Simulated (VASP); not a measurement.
Input of a VASP 6.6.1 run:

INCAR

```
PREC = Accurate
ENCUT = 500
EDIFF = 1E-6
ISMEAR = 0
SIGMA = 0.15
LREAL = False
LASPH = True
NELM = 120
ALGO = Normal
ISIF = 2
LWAVE = False
LCHARG = True
GGA = PE
LELF = True
LVHAR = True
NBANDS = 41
GGA_COMPAT = False
```

The input KPOINTS:

```
Automatic mesh
0
Gamma
  3 3 2
```

POSCAR

```
GaBi2Sb3S
1.0
    4.3753071875      0.0000000000      0.0000000000
    0.0000000000      4.3753071875      0.0000000000
    0.0000000000      0.0000000000     13.1635836466
Ga Sb Bi S
1 3 2 1
Direct
    0.0000000000      0.0000000000      0.2424207042
    0.0000000000      0.0000000000      0.5993533921
    0.5000000000      0.5000000000      0.1000301435
    0.0000000000      0.0000000000      0.0404472626
    0.0000000000      0.5000000000      0.7921505088
    0.5000000000      0.0000000000      0.7921505088
    0.0000000000      0.0000000000      0.4113141500
```

Potentials or basis: VASP PAW PBE potentials, release 64 (Ga_d, Sb, Bi_d, S).

Command:

```console
$ cat potpaw_PBE.64/Ga_d/POTCAR potpaw_PBE.64/Sb/POTCAR potpaw_PBE.64/Bi_d/POTCAR potpaw_PBE.64/S/POTCAR > POTCAR
$ mpirun -np 1 vasp_std > vasp.out
```

(1) What does it give for the largest force?

(2) Predict the band gap on the k mesh.

(3) Predict the pressure.

Answers

(1) 0.052 eV/Å.

(2) zero (bands 32 and 33 overlap by 0.73 eV).

(3) 0.1 GPa.

Caveat: the k points lie up to 0.48 Å⁻¹ apart, too coarse for converged energies and pressures of a metal; spin-orbit coupling is left out, which moves the levels of the heavy elements; this functional lacks dispersion, which binds layers or chains, so the pressure and a relaxed spacing across them are unreliable.

Cost: the PBE single point behind this (7 atoms in its input) took 43 s of wall time on one MPI rank of Intel Xeon 8481C. The host was shared with other jobs.
